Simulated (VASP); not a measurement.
# Zn2CdTe3 (P6_3mc) in VASP: relaxation of cell and atoms with PBE

Aim: the relaxation of cell and atoms of Zn2CdTe3 with PBE.

Everything below comes from runs of VASP 6.6.1. Logs are shortened: lines on timing, memory, paths and dates and some standing lists are left out, and cuts for length are marked.

## (1) The cell of the first run

Symmetry: P6_3mc, No. 186, hexagonal system. The conventional cell has a = 4.458 Å, b = 4.458 Å, c = 22.075 Å, α = 90.00°, β = 90.00°, γ = 120.00°. Within 3.5 Å of Zn (site symmetry 3m) lie 4 Te at 2.69 to 2.71 Å. Within 3.5 Å of Zn (site symmetry 3m) lie 4 Te at 2.67 to 2.71 Å. Within 3.7 Å of Cd (site symmetry 3m) lie 4 Te at 2.81 to 2.84 Å. Te (site symmetry 3m) has 4 Zn at 2.69 to 2.71 Å within 3.5 Å. Within 3.6 Å of Te (site symmetry 3m) lie 3 Zn at 2.71 Å and 1 Cd at 2.84 Å. Te (site symmetry 3m) has 1 Zn at 2.67 Å and 3 Cd at 2.81 Å within 3.5 Å.

## (2) Relaxation of cell and atoms, PBE

The input, INCAR:

```
ALGO = Normal ; EDIFF = 1E-6
EDIFFG = -0.01 ; ENCUT = 600
GGA = PE ; IBRION = 2
ISIF = 3 ; ISMEAR = 0
LASPH = True ; LCHARG = False
LREAL = False ; LWAVE = False
NELM = 60 ; NSW = 100
PREC = Accurate ; SIGMA = 0.02
```

The input, KPOINTS:

```
k-points
0
Gamma
  6 6 2
```

The input, POSCAR:

```
Zn2CdTe3
1.0
    4.4579498038      0.0000000000      0.0000000000
   -2.2289749019      3.8606977789      0.0000000000
    0.0000000000      0.0000000000     22.0752459218
Zn Cd Te
4 2 6
Direct
    0.3333333333      0.6666666667      0.0030129227
    0.3333333333      0.6666666667      0.6632720500
    0.6666666667      0.3333333333      0.1632720500
    0.6666666667      0.3333333333      0.5030129227
    0.3333333333      0.6666666667      0.3354396697
    0.6666666667      0.3333333333      0.8354396697
    0.3333333333      0.6666666667      0.1246622031
    0.3333333333      0.6666666667      0.4642831011
    0.3333333333      0.6666666667      0.7843300634
    0.6666666667      0.3333333333      0.2843300634
    0.6666666667      0.3333333333      0.6246622031
    0.6666666667      0.3333333333      0.9642831011
```

Potentials or basis: VASP PAW PBE potentials, release 64 (Zn, Cd, Te).

On the command line:

```
> cat potpaw_PBE.64/Zn/POTCAR potpaw_PBE.64/Cd/POTCAR potpaw_PBE.64/Te/POTCAR > POTCAR
> mpirun -np 1 vasp_std > vasp.out
```

OUTCAR:

```text
EDIFF = 1E-6
   EDIFFG = -0.01
   ENCUT = 600
   GGA = PE
   IBRION = 2
   ISIF = 3
   ISMEAR = 0
   LASPH = True
   LREAL = False
   NELM = 60
   NSW = 100
   PREC = Accurate

 ion  position               nearest neighbor table
   1  0.333  0.667  0.003-   7 2.69  12 2.71  12 2.71  12 2.71
   2  0.333  0.667  0.663-   9 2.67  11 2.71  11 2.71  11 2.71
   3  0.667  0.333  0.163-  10 2.67   7 2.71   7 2.71   7 2.71
   4  0.667  0.333  0.503-  11 2.69   8 2.71   8 2.71   8 2.71
   5  0.333  0.667  0.335-  10 2.81  10 2.81  10 2.81   8 2.84
   6  0.667  0.333  0.835-   9 2.81   9 2.81   9 2.81  12 2.84
   7  0.333  0.667  0.125-   1 2.69   3 2.71   3 2.71   3 2.71
   8  0.333  0.667  0.464-   4 2.71   4 2.71   4 2.71   5 2.84
   9  0.333  0.667  0.784-   2 2.67   6 2.81   6 2.81   6 2.81
  10  0.667  0.333  0.284-   3 2.67   5 2.81   5 2.81   5 2.81
  11  0.667  0.333  0.625-   4 2.69   2 2.71   2 2.71   2 2.71
  12  0.667  0.333  0.964-   1 2.71   1 2.71   1 2.71   6 2.84

  LATTYP: Found a hexagonal cell.
 ALAT       =     4.4579498038
 C/A-ratio  =     4.9518830165

  Lattice vectors:

 A1 = (   4.4579498038,   0.0000000000,   0.0000000000)
 A2 = (  -2.2289749019,   3.8606977789,   0.0000000000)
 A3 = (   0.0000000000,   0.0000000000,  22.0752459218)

Analysis of symmetry for initial positions (statically):
=====================================================================
 Subroutine PRICEL returns:
 Original cell was already a primitive cell.

 Routine SETGRP: Setting up the symmetry group for a
 hexagonal supercell.

 Subroutine GETGRP returns: Found 12 space group operations
 (whereof  6 operations were pure point group operations)
 out of a pool of 24 trial point group operations.

The static configuration has the point symmetry C_3v.
 The point group associated with its full space group is C_6v.

Analysis of symmetry for dynamics (positions and initial velocities):
=====================================================================
 Subroutine PRICEL returns:
 Original cell was already a primitive cell.

 Routine SETGRP: Setting up the symmetry group for a
 hexagonal supercell.

 Subroutine GETGRP returns: Found 12 space group operations
 (whereof  6 operations were pure point group operations)
 out of a pool of 24 trial point group operations.

The dynamic configuration has the point symmetry C_3v.
 The point group associated with its full space group is C_6v.

 Subroutine INISYM returns: Found 12 space group operations
 (whereof  6 operations are pure point group operations),
 and found     1 'primitive' translations

----------------------------------------------------------------------------------------

                                     Primitive cell

  volume of cell :     379.9326

  direct lattice vectors                    reciprocal lattice vectors
     4.457949804  0.000000000  0.000000000     0.224318362  0.129510267  0.000000000
    -2.228974902  3.860697779  0.000000000     0.000000000  0.259020534  0.000000000
     0.000000000  0.000000000 22.075245922     0.000000000  0.000000000  0.045299609

  length of vectors
     4.457949804  4.457949804 22.075245922     0.259020534  0.259020534  0.045299609

  position of ions in fractional coordinates (direct lattice)
     0.333333333  0.666666667  0.003012923
     0.333333333  0.666666667  0.663272050
     0.666666667  0.333333333  0.163272050
     0.666666667  0.333333333  0.503012923
     0.333333333  0.666666667  0.335439670
     0.666666667  0.333333333  0.835439670
     0.333333333  0.666666667  0.124662203
     0.333333333  0.666666667  0.464283101
     0.333333333  0.666666667  0.784330063
     0.666666667  0.333333333  0.284330063
     0.666666667  0.333333333  0.624662203
     0.666666667  0.333333333  0.964283101

  ion indices of the primitive-cell ions
   primitive index   ion index
                 1           1
                 2           2
                 3           3
                 4           4
                 5           5
                 6           6
                 7           7
                 8           8
                 9           9
                10          10
                11          11
                12          12

----------------------------------------------------------------------------------------

 KPOINTS: k-points

Automatic generation of k-mesh.
 Grid dimensions read from file:
 generate k-points for:    6    6    2

 Generating k-lattice:

  Cartesian coordinates                     Fractional coordinates (reciprocal lattice)
     0.037386394  0.021585044  0.000000000     0.166666667  0.000000000  0.000000000
     0.000000000  0.043170089  0.000000000     0.000000000  0.166666667  0.000000000
     0.000000000  0.000000000  0.022649804     0.000000000  0.000000000  0.500000000

  Length of vectors
     0.043170089  0.043170089  0.022649804

  Shift w.r.t. Gamma in fractional coordinates (k-lattice)
     0.000000000  0.000000000  0.000000000

 Subroutine IBZKPT returns following result:
 ===========================================

 Found     14 irreducible k-points:

 Following reciprocal coordinates:
            Coordinates               Weight
  0.000000  0.000000  0.000000      1.000000
  0.166667  0.000000  0.000000      6.000000
  0.333333  0.000000  0.000000      6.000000
  0.500000  0.000000  0.000000      3.000000
  0.166667  0.166667  0.000000      6.000000
  0.333333  0.166667  0.000000     12.000000
  0.333333  0.333333  0.000000      2.000000
  0.000000  0.000000  0.500000      1.000000
  0.166667  0.000000  0.500000      6.000000
  0.333333  0.000000  0.500000      6.000000
  0.500000  0.000000  0.500000      3.000000
  0.166667  0.166667  0.500000      6.000000
  0.333333  0.166667  0.500000     12.000000
  0.333333  0.333333  0.500000      2.000000
   k-points           NKPTS =     14   k-points in BZ     NKDIM =     14   number of bands    NBANDS=     64
   number of dos      NEDOS =    301   number of ions     NIONS =     12
   total plane-waves  NPLWV = 233280
   dimension x,y,z NGX =    36 NGY =   36 NGZ =  180
   dimension x,y,z NGXF=    72 NGYF=   72 NGZF=  360
   ions per type =               4   2   6
   NGX,Y,Z   is equivalent  to a cutoff of  13.43, 13.43, 13.56 a.u.
   NGXF,Y,Z  is equivalent  to a cutoff of  26.85, 26.85, 27.11 a.u.
 SYSTEM =  unknown system
   PREC   = accura    normal or accurate (medium, high low for compatibility)
   ISTART =      0    job   : 0-new  1-cont  2-samecut
   ICHARG =      2    charge: 1-file 2-atom 10-const
   ISPIN  =      1    spin polarized calculation?
   LNONCOLLINEAR =      F non collinear calculations
   LSORBIT =      F    spin-orbit coupling
   LASPH  =      T    aspherical Exc in radial PAW
   ENCUT  =  600.0 eV  44.10 Ry    6.64 a.u.   8.90  8.90 44.09*2*pi/ulx,y,z
   NELM   =     60;   NELMIN=  2; NELMDL= -5     # of ELM steps
   EDIFF  = 0.1E-05   stopping-criterion for ELM
   LREAL  =      F    real-space projection
   EDIFFG = -.1E-01   stopping-criterion for IOM
   NSW    =    100    number of steps for IOM
   IBRION =      2    ionic relax: 0-MD 1-quasi-New 2-CG
   NFREE  =      1    steps in history (QN), initial steepest desc. (CG)
   ISIF   =      3    stress and relaxation
   ISYM   =      2    0-nonsym 1-usesym 2-fastsym
   POTIM  = 0.5000    time-step for ionic-motion
   TEBEG  =    0.0;   TEEND  =   0.0 temperature during run
   PSTRESS=    0.0 pullay stress
   NELECT =     108.0000    total number of electrons
   NUPDOWN=      -1.0000    fix difference up-down
   EMIN   =  10.00;   EMAX   =-10.00  energy-range for DOS
   EFERMI =   0.00;   METHOD = LEGACY
   ISMEAR =     0;   SIGMA  =   0.02  broadening in eV -4-tet -1-fermi 0-gaus
   EFERMI_NEDOS =   21; number of points for ismear=-14 and -15
   IALGO  =     38    algorithm
   IMIX   =      4    mixing-type and parameters
     AMIX     =   0.40;   BMIX     =  1.00
     AMIX_MAG =   1.60;   BMIX_MAG =  1.00
  volume/ion in A,a.u.               =      31.66       213.66
  Fermi-wavevector in a.u.,A,eV,Ry     =   1.076417  2.034133 15.764713  1.158674
  Thomas-Fermi vector in A             =   2.212301
   LORBIT       =      0    0 simple, 1 ext, 2 COOP (PROOUT), +10 PAW based schemes
   GGA     = PE    functional components
   LHFCALC =     F    Hartree Fock is set to
   AEXX    =    0.0000 exact exchange contribution
   IVDW    =     0    specifies the selected vdW correction
   LEPSILON=     F    determine dielectric tensor
   LRPA    =     F    only Hartree local field effects (RPA)
 conjugate gradient relaxation of ions
 non-spin polarized calculation
 Gauss-broadening in eV      SIGMA  =   0.02
  energy-cutoff  :      600.00
  volume of cell :      379.93
 maximum number of plane-waves:     12735
 NGX is ok and might be reduce to    36
   NGX = 17   NGY = 17   NGZ = 89

--------------------------------------- Ionic step        1  -------------------------------------------

 number of electron     107.9999941 magnetization

 Free energy of the ion-electron system (eV)
  ---------------------------------------------------
  ext. energy  EPLUGINS =         0.00000000
  ---------------------------------------------------
  free energy    TOTEN  =       -30.09000193 eV

  energy without entropy =      -30.09000193  energy(sigma->0) =      -30.09000193

------------------------ aborting loop because EDIFF is reached ----------------------------------------

  FORCE on cell =-STRESS in cart. coord.  units (eV):
  Direction    XX          YY          ZZ          XY          YZ          ZX
  --------------------------------------------------------------------------------------
  -------------------------------------------------------------------------------------
  Total        0.1887332      0.1887332      0.4847474      0.0000000      0.0000000      0.0000000
  in kB        0.7958888      0.7958888      2.0441818      0.0000000      0.0000000      0.0000000
  external PRESSURE =       1.2119864 kB  Pullay stress =       0.0000000 kB
[... 169 lines left out ...]
  energy  without entropy=      -30.0905797688  energy(sigma->0) =      -30.09057977

--------------------------------------- Ionic step        5  -------------------------------------------

 number of electron     107.9999946 magnetization

 Free energy of the ion-electron system (eV)
  ---------------------------------------------------
  ext. energy  EPLUGINS =         0.00000000
  ---------------------------------------------------
  free energy    TOTEN  =       -30.09061102 eV

  energy without entropy =      -30.09061102  energy(sigma->0) =      -30.09061102

 E-fermi :   2.6875     XC(G=0):  -8.6026

 val. band max:        2.5584917855   @ k =   0.0000   0.0000   0.0000
 cond. band min:       3.2796817177   @ k =   0.0000   0.0000   0.0000
 fundamental gap:      0.7211899322
 Fermi energy:         2.6875449027

 k-point     1 :       0.0000    0.0000    0.0000
  band No.  band energies     occupation
      1      -8.8645      2.00000
      2      -8.7995      2.00000
      3      -8.5949      2.00000
      4      -8.4346      2.00000
      5      -8.2690      2.00000
      6      -8.1733      2.00000
[... 966 lines left out ...]
  FREE ENERGIE OF THE ION-ELECTRON SYSTEM (eV)
  ---------------------------------------------------
  free  energy   TOTEN  =       -30.0906110177 eV

  energy  without entropy=      -30.0906110177  energy(sigma->0) =      -30.09061102

 reached required accuracy - stopping structural energy minimisation
```

It took 38 min on 1 thread of Oxide Virtual Turin-like, shared host; peak memory 0.76 GiB.

Results:

```yaml
Free_energy: -30.0906 eV
Relaxed_volume: 31.76 Å³/atom
Relaxed_cell: a = 4.461 Å, b = 4.461 Å, c = 22.117 Å, α = 90.00°, β = 90.00°, γ = 120.00°
Space_group_after_relaxing_to_0.1_Å: P6_3mc (No. 186)
Energy_gained_by_relaxing: 0.1 meV/atom
Ionic_steps: 5
Pressure_after_relaxing: 0.0 GPa
Largest_force_after_relaxing: 0.008 eV/Å
Band_gap_on_the_k_mesh: 0.72 eV
```

Forces in eV/Å, atoms in the order of the input:
```
Zn   0.000  0.000  0.008
Zn   0.000  0.000  0.000
Zn   0.000  0.000  0.000
Zn   0.000  0.000  0.008
Cd   0.000  0.000 -0.001
Cd   0.000  0.000 -0.001
Te   0.000  0.000 -0.004
Te   0.000  0.000  0.001
Te   0.000  0.000 -0.004
Te   0.000  0.000 -0.004
Te   0.000  0.000 -0.004
Te   0.000  0.000  0.001
```

The path:
```csv
step,energy change (eV),largest force (eV/Å),pressure (GPa),volume (Å³)
1,0.0000,0.0143,0.12,379.93
2,-0.0006,0.0128,-0.01,381.25
3,-0.0006,0.0129,-0.01,381.18
4,-0.0006,0.0133,0.00,381.15
5,-0.0006,0.0085,-0.01,381.11
```

Final structure:
```xyz
12
Lattice="4.4606 0.0000 0.0000 -2.2303 3.8630 0.0000 0.0000 0.0000 22.1171" Properties=species:S:1:pos:R:3 pbc="T T T"
Zn    0.0000    2.5753    0.0677
Zn    0.0000    2.5753   14.6692
Zn    2.2303    1.2877    3.6107
Zn    2.2303    1.2877   11.1262
Cd    0.0000    2.5753    7.4181
Cd    2.2303    1.2877   18.4767
Te    0.0000    2.5753    2.7565
Te    0.0000    2.5753   10.2694
Te    0.0000    2.5753   17.3471
Te    2.2303    1.2877    6.2886
Te    2.2303    1.2877   13.8150
Te    2.2303    1.2877   21.3279
```

Levels at points of the mesh, in eV from the valence-band top:
| k point | band 50 | band 51 | band 52 | band 53 | band 54 | band 55 | band 56 | band 57 | band 58 | band 59 |
| --- | --- | --- | --- | --- | --- | --- | --- | --- | --- | --- |
| (0.00, 0.00, 0.00) | -0.23 | -0.11 | -0.11 | 0.00 | 0.00 | 0.72 | 1.31 | 1.38 | 1.76 | 2.13 |
| (0.50, 0.00, 0.00) | -1.37 | -1.33 | -1.30 | -1.00 | -0.80 | 1.81 | 1.87 | 2.07 | 2.23 | 2.37 |
| (0.00, 0.00, 0.50) | -0.53 | -0.05 | -0.05 | -0.05 | -0.05 | 1.27 | 1.27 | 1.41 | 1.41 | 2.23 |
| (0.50, 0.00, 0.50) | -1.49 | -1.48 | -1.48 | -0.88 | -0.88 | 1.95 | 1.95 | 2.14 | 2.14 | 2.37 |

Caveat: semilocal functionals underestimate gaps, and a narrow one can read as zero; spin-orbit coupling is left out, which moves the levels of the heavy elements.
